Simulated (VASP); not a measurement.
# C30O (a cell with a defect) in VASP: a series of runs

The runs below take C30O (a cell with a defect) through single point, with LDA, PBE, r2SCAN.

Program: VASP 6.6.1. These are calculated values, not measurements. Logs are shortened: lines on timing, memory, paths and dates and some standing lists are left out, and cuts for length are marked.

## (1) The cell of the first run

The cell holds a defect, 31 atoms: a = 6.186 Å, b = 6.186 Å, c = 6.186 Å, α = 109.47°, β = 109.47°, γ = 109.47°.

## (2) Single point, LDA, collinear spin

File INCAR:

```
ALGO = Normal
EDIFF = 1E-6
ENCUT = 520
GGA = CA
GGA_COMPAT = False
ISIF = 2
ISMEAR = -1
ISPIN = 2
LASPH = True
LCHARG = False
LORBIT = 11
LREAL = Auto
LWAVE = False
MAGMOM = 0 -0.01 0 -0.01 0 -0.01 -0.01 -0.11 -0.01 0 0 0 -0.01 0 0 0.01 0.02 0.23 0.01 0.02 0.09 0.23 0.02 0.02 0.02 0.02 0.01 0.01 0.02 0.02 -0.03
NBANDS = 88
NELECT = 127.0
NELM = 200
NUPDOWN = 1.0
PREC = Accurate
SIGMA = 0.01
```

File KPOINTS:

```
Automatic mesh
0
Gamma
  1 1 1
  0.25 0.25 0.25
```

File POSCAR:

```
C30O
1.0
   -3.5716218665      3.5716218665      3.5716218665
    3.5716218665     -3.5716218665      3.5716218665
    3.5716218665      3.5716218665     -3.5716218665
C O
30 1
Direct
    0.0016448053      0.0023858095      0.0021131762
   -0.0015392241      0.2494360275      0.7466638555
   -0.0017483578      0.4968221984      0.4937499498
   -0.0029886410      0.7455905788      0.2482994406
    0.2491347731     -0.0012431596      0.7465605821
    0.2458194061      0.2540461282      0.4919284732
    0.2478265436      0.7455972628     -0.0025404368
    0.4977336527      0.0377088892      0.4981917507
    0.4914543232      0.2540587401      0.2462865889
    0.4932893111      0.4968173227     -0.0012766839
    0.5083688700      0.7462099113      0.7551575007
    0.7461064177     -0.0012340319      0.2496146144
    0.7462105241      0.2494411914     -0.0010616301
    0.7514623654      0.5011596321      0.7519248875
    0.7546628977      0.7462054607      0.5088274704
    0.0001807529     -0.0001113713      0.7500602527
   -0.0036806537      0.2473845295      0.4940043981
   -0.0231862049      0.4960292135      0.2442818537
   -0.0023807541      0.7475579712     -0.0019111050
    0.2522599788     -0.0024177864      0.4971077803
    0.2458629330      0.2340797683      0.2463373291
    0.2438085678      0.4960226340     -0.0227456677
    0.2503447747      0.7492399113      0.7430350176
    0.4966474382     -0.0024122063      0.2527204013
    0.4935355346      0.2473869213     -0.0032098043
    0.5001670400      0.4969454428      0.7515477536
    0.7495954819     -0.0001134026      0.0006535322
    0.7461553519      0.2492374521      0.7466145352
    0.7510737359      0.4969563215      0.5006231668
    0.7425377687      0.7492332627      0.2508336836
    0.5206379014      0.7199988898      0.5211360371
```

Potentials or basis: VASP PAW LDA potentials, release 64 (C, O).

Command:

```bash
$ cat potpaw_LDA.64/C/POTCAR potpaw_LDA.64/O/POTCAR > POTCAR
$ mpirun -np 1 vasp_std > vasp.out
```

OUTCAR:

```text
EDIFF = 1E-6
   ENCUT = 520
   GGA = CA
   ISIF = 2
   ISMEAR = -1
   ISPIN = 2
   LASPH = True
   LORBIT = 11
   LREAL = Auto
   NELECT = 127.0
   NELM = 200
   NUPDOWN = 1.0
   PREC = Accurate

 ion  position               nearest neighbor table
   1  0.002  0.002  0.002-  21 1.49  27 1.55  16 1.55  19 1.56
   2  0.998  0.249  0.747-  22 1.49  16 1.55  17 1.55  28 1.56
   3  0.998  0.497  0.494-  18 1.50  17 1.54  29 1.54  23 1.55
   4  0.997  0.746  0.248-  18 1.50  19 1.55  20 1.56  30 1.59
   5  0.249  0.999  0.747-  25 1.53  23 1.54  20 1.55  16 1.55
   6  0.246  0.254  0.492-  21 1.48  17 1.53  26 1.56  20 1.61
   7  0.248  0.746  0.997-  22 1.50  19 1.55  24 1.56  23 1.59
   8  0.498  0.038  0.498-  24 1.45  20 1.45  28 1.48
   9  0.491  0.254  0.246-  21 1.48  25 1.53  29 1.56  24 1.61
  10  0.493  0.497  0.999-  22 1.50  25 1.54  26 1.54  30 1.55
  11  0.508  0.746  0.755-  31 1.43  26 1.52  27 1.53  23 1.58
  12  0.746  0.999  0.250-  17 1.53  30 1.54  24 1.55  27 1.55
  13  0.746  0.249  0.999-  18 1.49  27 1.55  25 1.55  28 1.56
  14  0.751  0.501  0.752-  19 1.52  28 1.54  26 1.55  29 1.55
  15  0.755  0.746  0.509-  31 1.43  29 1.52  16 1.53  30 1.58
  16  0.000  1.000  0.750-  15 1.53   5 1.55   1 1.55   2 1.55
  17  0.996  0.247  0.494-  12 1.53   6 1.53   3 1.54   2 1.55
  18  0.977  0.496  0.244-  13 1.49   4 1.50   3 1.50
  19  0.998  0.748  0.998-  14 1.52   4 1.55   7 1.55   1 1.56
  20  0.252  0.998  0.497-   8 1.45   5 1.55   4 1.56   6 1.61
  21  0.246  0.234  0.246-   9 1.48   6 1.48   1 1.49
  22  0.244  0.496  0.977-   2 1.49   7 1.50  10 1.50
  23  0.250  0.749  0.743-   5 1.54   3 1.55  11 1.58   7 1.59
  24  0.497  0.998  0.253-   8 1.45  12 1.55   7 1.56   9 1.61
  25  0.494  0.247  0.997-   5 1.53   9 1.53  10 1.54  13 1.55
  26  0.500  0.497  0.752-  11 1.52  10 1.54  14 1.55   6 1.56
  27  0.750  1.000  0.001-  11 1.53  12 1.55   1 1.55  13 1.55
  28  0.746  0.249  0.747-   8 1.48  14 1.54   2 1.56  13 1.56
  29  0.751  0.497  0.501-  15 1.52   3 1.54  14 1.55   9 1.56
  30  0.743  0.749  0.251-  12 1.54  10 1.55  15 1.58   4 1.59
  31  0.521  0.720  0.521-  11 1.43  15 1.43

  LATTYP: Found a body centered cubic cell.
 ALAT       =     7.1432437330

  Lattice vectors:

 A1 = (  -3.5716218665,   3.5716218665,   3.5716218665)
 A2 = (   3.5716218665,  -3.5716218665,   3.5716218665)
 A3 = (   3.5716218665,   3.5716218665,  -3.5716218665)

Analysis of symmetry for initial positions (statically):
=====================================================================
 Subroutine PRICEL returns:
 Original cell was already a primitive cell.

 Routine SETGRP: Setting up the symmetry group for a
 body centered cubic supercell.

 Subroutine GETGRP returns: Found  1 space group operations
 (whereof  1 operations were pure point group operations)
 out of a pool of 48 trial point group operations.

The static configuration has the point symmetry C_1 .

Analysis of symmetry for dynamics (positions and initial velocities):
=====================================================================
 Subroutine PRICEL returns:
 Original cell was already a primitive cell.

 Routine SETGRP: Setting up the symmetry group for a
 body centered cubic supercell.

 Subroutine GETGRP returns: Found  1 space group operations
 (whereof  1 operations were pure point group operations)
 out of a pool of 48 trial point group operations.

The dynamic configuration has the point symmetry C_1 .

Analysis of structural, dynamic, and magnetic symmetry:
=====================================================================
 Subroutine PRICEL returns:
 Original cell was already a primitive cell.

 Routine SETGRP: Setting up the symmetry group for a
 body centered cubic supercell.

 Subroutine GETGRP returns: Found  1 space group operations
 (whereof  1 operations were pure point group operations)
 out of a pool of 48 trial point group operations.

The overall configuration has the point symmetry C_1 .

 Subroutine INISYM returns: Found  1 space group operations
 (whereof  1 operations are pure point group operations),
 and found     1 'primitive' translations

----------------------------------------------------------------------------------------

[... 112 lines left out ...]
   dimension x,y,z NGXF=    96 NGYF=   96 NGZF=   96
   ions per type =              30   1
   NGX,Y,Z   is equivalent  to a cutoff of  12.90, 12.90, 12.90 a.u.
   NGXF,Y,Z  is equivalent  to a cutoff of  25.80, 25.80, 25.80 a.u.
 SYSTEM =  unknown system
   PREC   = accura    normal or accurate (medium, high low for compatibility)
   ISTART =      0    job   : 0-new  1-cont  2-samecut
   ICHARG =      2    charge: 1-file 2-atom 10-const
   ISPIN  =      2    spin polarized calculation?
   LNONCOLLINEAR =      F non collinear calculations
   LSORBIT =      F    spin-orbit coupling
   LASPH  =      T    aspherical Exc in radial PAW
   ENCUT  =  520.0 eV  38.22 Ry    6.18 a.u.  11.50 11.50 11.50*2*pi/ulx,y,z
   NELM   =    200;   NELMIN=  2; NELMDL= -5     # of ELM steps
   EDIFF  = 0.1E-05   stopping-criterion for ELM
   LREAL  =      T    real-space projection
   EDIFFG = 0.1E-04   stopping-criterion for IOM
   NSW    =      0    number of steps for IOM
   IBRION =     -1    ionic relax: 0-MD 1-quasi-New 2-CG
   NFREE  =      0    steps in history (QN), initial steepest desc. (CG)
   ISIF   =      2    stress and relaxation
   ISYM   =      2    0-nonsym 1-usesym 2-fastsym
   POTIM  = 0.5000    time-step for ionic-motion
   TEBEG  =    0.0;   TEEND  =   0.0 temperature during run
   PSTRESS=    0.0 pullay stress
   NELECT =     127.0000    total number of electrons
   NUPDOWN=       1.0000    fix difference up-down
   EMIN   =  10.00;   EMAX   =-10.00  energy-range for DOS
   EFERMI =   0.00;   METHOD = LEGACY
   ISMEAR =    -1;   SIGMA  =   0.01  broadening in eV -4-tet -1-fermi 0-gaus
   EFERMI_NEDOS =   21; number of points for ismear=-14 and -15
   IALGO  =     38    algorithm
   IMIX   =      4    mixing-type and parameters
     AMIX     =   0.40;   BMIX     =  1.00
     AMIX_MAG =   1.60;   BMIX_MAG =  1.00
  volume/ion in A,a.u.               =       5.88        39.67
  Fermi-wavevector in a.u.,A,eV,Ry     =   1.451412  2.742770 28.661975  2.106596
  Thomas-Fermi vector in A             =   2.568912
   LORBIT       =     11    0 simple, 1 ext, 2 COOP (PROOUT), +10 PAW based schemes
   GGA     = CA    functional components
   LHFCALC =     F    Hartree Fock is set to
   AEXX    =    0.0000 exact exchange contribution
   IVDW    =     0    specifies the selected vdW correction
   LEPSILON=     F    determine dielectric tensor
   LRPA    =     F    only Hartree local field effects (RPA)
 spin polarized calculation
  energy-cutoff  :      520.00
  volume of cell :      182.25
 maximum number of plane-waves:      4904
 NGX is ok and might be reduce to    48

 number of electron     127.0000000 magnetization       1.0000008

 Free energy of the ion-electron system (eV)
  ---------------------------------------------------
  ext. energy  EPLUGINS =         0.00000000
  ---------------------------------------------------
  free energy    TOTEN  =      -290.82794593 eV

  energy without entropy =     -290.82794593  energy(sigma->0) =     -290.82794593

 E-fermi :  10.9749     XC(G=0): -13.3409

 val. band max:       10.7401186563   @ k =   0.2500   0.2500   0.2500
 cond. band min:      11.4983645391   @ k =   0.2500   0.2500   0.2500
 fundamental gap:      0.7582458828
 Fermi energy:        10.9822456708

 spin component 1

 k-point     1 :       0.2500    0.2500    0.2500
  band No.  band energies     occupation
      1     -13.6320      1.00000
      2     -10.6559      1.00000
      3     -10.5744      1.00000
      4     -10.2543      1.00000
      5      -8.8552      1.00000
      6      -6.9295      1.00000
[... 67 lines left out ...]
     74      15.5688      0.00000
     75      15.8185      0.00000
 Fermi energy:        10.9748589793

 spin component 2

 k-point     1 :       0.2500    0.2500    0.2500
  band No.  band energies     occupation
      1     -13.6584      1.00000
      2     -10.6149      1.00000
      3     -10.5655      1.00000
      4     -10.2137      1.00000
      5      -8.8215      1.00000
      6      -6.9157      1.00000
[... 67 lines left out ...]
     74      15.5977      0.00000
     75      15.8525      0.00000
 [bands above 75 left out]

------------------------ aborting loop because EDIFF is reached ----------------------------------------

  FORCE on cell =-STRESS in cart. coord.  units (eV):
  Direction    XX          YY          ZZ          XY          YZ          ZX
  --------------------------------------------------------------------------------------
  -------------------------------------------------------------------------------------
  Total        0.1026907     14.5473496      0.1218911     -5.3565156     -5.3610501     10.6283048
  in kB        0.9027866    127.8904303      1.0715835    -47.0908520    -47.1307163     93.4368469
  external PRESSURE =      43.2882668 kB  Pullay stress =       0.0000000 kB

 VOLUME and BASIS-vectors are now :
 -----------------------------------------------------------------------------
  energy-cutoff  :      520.00
  volume of cell :      182.25
      direct lattice vectors                 reciprocal lattice vectors
    -3.571621867  3.571621867  3.571621867     0.000000000  0.139992423  0.139992423
     3.571621867 -3.571621867  3.571621867     0.139992423  0.000000000  0.139992423
     3.571621867  3.571621867 -3.571621867     0.139992423  0.139992423  0.000000000

 POSITION                                       TOTAL-FORCE (eV/Angst)
 -----------------------------------------------------------------------------------
      0.01019      0.00490      0.00685         0.049471     -0.043782      0.050258
     -0.00843      5.34203      1.79021         0.037569      0.046746      0.047221
     -0.02743      3.55440      3.57635        -0.008386      0.008544      0.022587
     -0.01115      1.78481      5.33708        -0.031112     -0.016401     -0.026563
      5.34380     -0.01093      1.79056         0.033884     -0.006311     -0.006243
      1.78637      1.72760      0.02835         0.010686     -0.231354      0.274804
[... 23 lines left out ...]
      0.91980      0.87197      4.43216        -0.003050     -0.037690      0.014955
      2.57334      1.14926      2.56978        -0.005305      0.385281     -0.003925
 -----------------------------------------------------------------------------------
    total drift:                               -0.050390     -0.052704     -0.050217

  FREE ENERGIE OF THE ION-ELECTRON SYSTEM (eV)
  ---------------------------------------------------
  free  energy   TOTEN  =      -290.8279459272 eV

  energy  without entropy=     -290.8279459272  energy(sigma->0) =     -290.82794593

 total charge

# of ion       s       p       d       tot
------------------------------------------
    1        0.817   1.771   0.000   2.588
    2        0.815   1.765   0.000   2.579
    3        0.819   1.771   0.000   2.590
    4        0.814   1.746   0.000   2.561
    5        0.816   1.769   0.000   2.584
    6        0.824   1.747   0.000   2.571
[... 23 lines left out ...]
   30        0.815   1.732   0.000   2.547
   31        1.560   3.584   0.000   5.144
--------------------------------------------------
tot         26.142  56.397   0.000  82.540

 magnetization (x)

# of ion       s       p       d       tot
------------------------------------------
    1       -0.001  -0.004   0.000  -0.005
    2       -0.002  -0.008   0.000  -0.010
    3       -0.002  -0.002   0.000  -0.004
    4       -0.002  -0.007   0.000  -0.009
    5        0.000   0.004   0.000   0.004
    6       -0.002  -0.008   0.000  -0.010
[... 23 lines left out ...]
   30        0.004   0.022   0.000   0.025
   31       -0.007  -0.020   0.000  -0.028
--------------------------------------------------
tot          0.054   0.572   0.000   0.626
```

It took 62 s on 1 thread of Intel Xeon (Emerald Rapids), shared host; peak memory 0.27 GiB.

Results:

```yaml
Free_energy: -290.8279 eV
Largest_force: 0.504 eV/Å
Net_moment: 1.00 μB per cell
Site_moments: C -0.01, -0.00, +0.00, -0.12, +0.01, +0.02, +0.27, +0.09, +0.03 (each value once); O -0.03 μB
Valence_electrons_inside_the_program's_atomic_spheres: C 2.59, 2.58, 2.56, 2.57, 2.65, 2.52, 2.60, 2.55 (each value once); O 5.14
```

Forces on the atoms (eV/Å):
```
C    0.049 -0.044  0.050
C    0.038  0.047  0.047
C   -0.008  0.009  0.023
C   -0.031 -0.016 -0.027
C    0.034 -0.006 -0.006
C    0.011 -0.231  0.275
C   -0.025 -0.011 -0.034
C    0.034 -0.066  0.038
C    0.267 -0.227  0.013
C    0.024  0.005 -0.010
C   -0.084 -0.122  0.046
C   -0.007 -0.004  0.033
C    0.046  0.046  0.039
C    0.021  0.000  0.020
C    0.049 -0.124 -0.084
C   -0.007  0.003  0.006
C   -0.036  0.005 -0.003
C    0.136 -0.166 -0.159
C   -0.001  0.005  0.002
C   -0.350  0.311  0.182
C   -0.076  0.195 -0.073
C   -0.155 -0.163  0.135
C    0.007 -0.036  0.000
C    0.185  0.312 -0.351
C   -0.003  0.004 -0.037
C   -0.010  0.032 -0.030
C    0.011  0.003 -0.010
C   -0.080 -0.139 -0.082
C   -0.028  0.032 -0.014
C   -0.003 -0.038  0.015
O   -0.005  0.385 -0.004
```

Caveat: the k points lie up to 1.24 Å⁻¹ apart, too coarse for converged energies, forces and pressures; the cell carries a net charge on a neutralising background, which shifts energy and pressure; the cell is charged against a uniform background, so pressure and absolute levels hang on convention; the total moment is fixed, so each spin has its own Fermi level and the state may be an excited one.

## (3) Single point, PBE, collinear spin

File INCAR:

```
SYSTEM = C30O
PREC = Accurate ; ENCUT = 520
EDIFF = 1E-6 ; ISMEAR = -1
SIGMA = 0.01 ; LREAL = Auto
LASPH = .TRUE. ; NELM = 200
ALGO = Normal ; ISIF = 2
LWAVE = .FALSE. ; LCHARG = .FALSE.
ISPIN = 2 ; MAGMOM = 0 -0.01 0 0 0.01 0.01 0 0.33 0.01 0 0 0.01 -0.01 0.02 0 0.01 0.04 0.28 0.04 0.02 0.29 0.28 0.04 0.02 0.04 0.03 0.01 0 0.03 0.04 0.12
LORBIT = 11 ; NUPDOWN = 3.0
GGA = PE ; NBANDS = 88
NELECT = 127.0 ; GGA_COMPAT = .FALSE.
```

File KPOINTS:

```
Automatic mesh
0
G
  1 1 1
  0 0 0
```

File POSCAR:

```
C30O
1.0
   -3.5716218665      3.5716218665      3.5716218665
    3.5716218665     -3.5716218665      3.5716218665
    3.5716218665      3.5716218665     -3.5716218665
C O
30 1
Direct
    0.0038294161      0.0016939728      0.0033400475
   -0.0002542836      0.2503819762      0.7485029799
    0.0011439978      0.4982875522      0.4949857223
   -0.0012923443      0.7471120252      0.2499585609
    0.2511197307     -0.0001124763      0.7480470415
    0.2467146888      0.2515059106      0.4969237965
    0.2504366948      0.7471061302     -0.0017819534
    0.4979704180      0.0390921086      0.4974905920
    0.4974095889      0.2515056663      0.2462195709
    0.4954736024      0.4982893093      0.0006697279
    0.5102921437      0.7474503913      0.7571010781
    0.7485357219     -0.0001103289      0.2506465304
    0.7489943987      0.2503807346     -0.0007293271
    0.7533312486      0.5018733058      0.7528435428
    0.7575778502      0.7474518583      0.5098016594
    0.0024494786      0.0006540195      0.7520502767
   -0.0021442133      0.2492936820      0.4964256229
   -0.0181451394      0.4977697155      0.2459846776
   -0.0002540672      0.7483893406     -0.0007359446
    0.2485980603      0.0019460054      0.4988700990
    0.2483637844      0.2315230061      0.2478687515
    0.2464575940      0.4977586344     -0.0186354508
    0.2530185611      0.7499385535      0.7438346801
    0.4993504113      0.0019488040      0.2481131774
    0.4969120338      0.2492936324     -0.0026290162
    0.5020876233      0.4984692595      0.7525105208
    0.7525383303      0.0006494359      0.0019674351
    0.7489617635      0.2514161094      0.7484783518
    0.7529885399      0.4984670207      0.5016000021
    0.7443147957      0.7499433312      0.2525430020
    0.5243148063      0.7281842395      0.5238376207
```

Potentials or basis: VASP PAW PBE potentials, release 64 (C, O).

Command:

```bash
$ cat potpaw_PBE.64/C/POTCAR potpaw_PBE.64/O/POTCAR > POTCAR
$ mpirun -np 1 vasp_gam > vasp.out
```

Run time: 2.2 min. Hardware: 1 thread of Intel Xeon 8481C, shared host; peak memory 0.37 GiB.

It converged, with:

| Item | Value |
| --- | --- |
| Free energy | -256.7026 eV |
| Largest force | 0.427 eV/Å |
| Net moment | 3.00 μB per cell |
| Site moments | C -0.01, -0.00, +0.01, +0.40, +0.00, +0.02, +0.04, +0.33, +0.35 (each value once); O +0.12 μB |
| Valence electrons inside the program's atomic spheres | C 2.61, 2.59, 2.60, 2.57, 2.53, 2.58, 2.56 (each value once); O 5.16 |

Forces in eV/Å, atoms in the order of the input:
```
C    0.189 -0.106  0.189
C    0.206  0.235  0.116
C   -0.129  0.013  0.303
C   -0.129  0.271  0.083
C    0.039 -0.104  0.009
C    0.086 -0.132  0.217
C    0.083  0.272 -0.126
C    0.239 -0.190  0.235
C    0.219 -0.129  0.084
C    0.304  0.012 -0.130
C    0.319  0.046 -0.281
C    0.006 -0.108  0.042
C    0.118  0.229  0.206
C   -0.054  0.191 -0.055
C   -0.278  0.047  0.317
C    0.267 -0.004  0.058
C   -0.207 -0.036 -0.102
C   -0.011 -0.314 -0.245
C   -0.157  0.028 -0.157
C   -0.221  0.063 -0.245
C   -0.013  0.098 -0.015
C   -0.246 -0.313 -0.009
C   -0.252  0.157  0.156
C   -0.249  0.066 -0.219
C   -0.104 -0.035 -0.205
C   -0.021 -0.183 -0.023
C    0.059 -0.004  0.267
C   -0.070  0.219 -0.069
C   -0.023 -0.186 -0.020
C    0.155  0.151 -0.253
O   -0.125 -0.253 -0.126
```

Caveat: the k points lie up to 1.24 Å⁻¹ apart, too coarse for converged energies, forces and pressures; the cell carries a net charge on a neutralising background, which shifts energy and pressure; the cell is charged against a uniform background, so pressure and absolute levels hang on convention; the moment is held away from its start; the total moment is fixed, so each spin has its own Fermi level and the state may be an excited one.

[end of part 1 of 2]
